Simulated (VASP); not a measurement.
Write the native input for VASP 6.6.1 that does the following.

```yaml
Task: single point
Functional: HSE06
Potentials_or_basis: VASP PAW PBE potentials, release 64 (P)
Cutoff: 520 eV
k_mesh: 6 × 2 × 4
Occupations: fermi-dirac, width 0.05 eV
Spin: no spin polarisation
Dipole_correction: no
Grid_for_exact_exchange_PRECFOCK: Normal
Further_INCAR_settings: ALGO = Normal; EDIFF = 1e-06; NBANDS = 18
Share_of_exact_exchange: 0.25
Screening_parameter: 0.2079 1/Å
```

P, a slab with vacuum:

```
P
1.0
     3.28373    0.00000    0.00000
     0.00000   34.85703    0.00000
     0.00000    0.00000    4.63208
P
4
Cartesian
  1.6419 33.8204 4.2052
  1.6419 1.0366 0.4268
  0.0000 1.0366 1.8892
  0.0000 33.8204 2.7429
```

One way to write it, as run:

POSCAR

```
P
1.0
    3.2837277200      0.0000000000      0.0000000000
    0.0000000000     34.8570309900      0.0000000000
    0.0000000000      0.0000000000      4.6320847100
P
4
Direct
    0.5000000000      0.9702614300      0.9078492800
    0.5000000000      0.0297385700      0.0921507200
    0.0000000000      0.0297385700      0.4078492800
    0.0000000000      0.9702614300      0.5921507200
```

INCAR.step1

```
ALGO = Normal
EDIFF = 1E-5
ENCUT = 520
GGA = PE
ISIF = 2
ISMEAR = -1
KPAR = 4
LASPH = T
LCHARG = F
LREAL = F
LWAVE = T
NBANDS = 18
NELM = 60
PREC = Accurate
SIGMA = 0.05
```

INCAR.step2

```
ALGO = Normal
EDIFF = 1E-6
ENCUT = 520
GGA = PE
HFSCREEN = 0.2079
ISIF = 2
ISMEAR = -1
ISTART = 1
KPAR = 4
LASPH = T
LCHARG = F
LHFCALC = T
LREAL = F
LWAVE = F
NBANDS = 18
NELM = 60
PREC = Accurate
PRECFOCK = Normal
SIGMA = 0.05
```

KPOINTS

```
k-points
0
Gamma
  6 2 4
```

Potentials or basis: VASP PAW PBE potentials, release 64 (P).

Launch:

```console
$ cat potpaw_PBE.64/P/POTCAR > POTCAR
$ cp INCAR.step1 INCAR
$ mpirun -np 4 vasp_std > vasp.out
$ cp INCAR.step2 INCAR
$ mpirun -np 4 vasp_std > vasp.out
```

Results of the run:

```yaml
Largest_force: 0.138 eV/Å
Band_gap_on_the_k_mesh: 1.62 eV
```

Caveat: there is no dipole correction, which matters where the two faces differ; the PAW data sets were made with another functional, which shifts forces and pressure a little.

Run time: 42 min on 4 MPI ranks on AMD EPYC 9R45 96-Core Processor (Zen 5) (shared host), peak memory 0.89 GiB a rank.
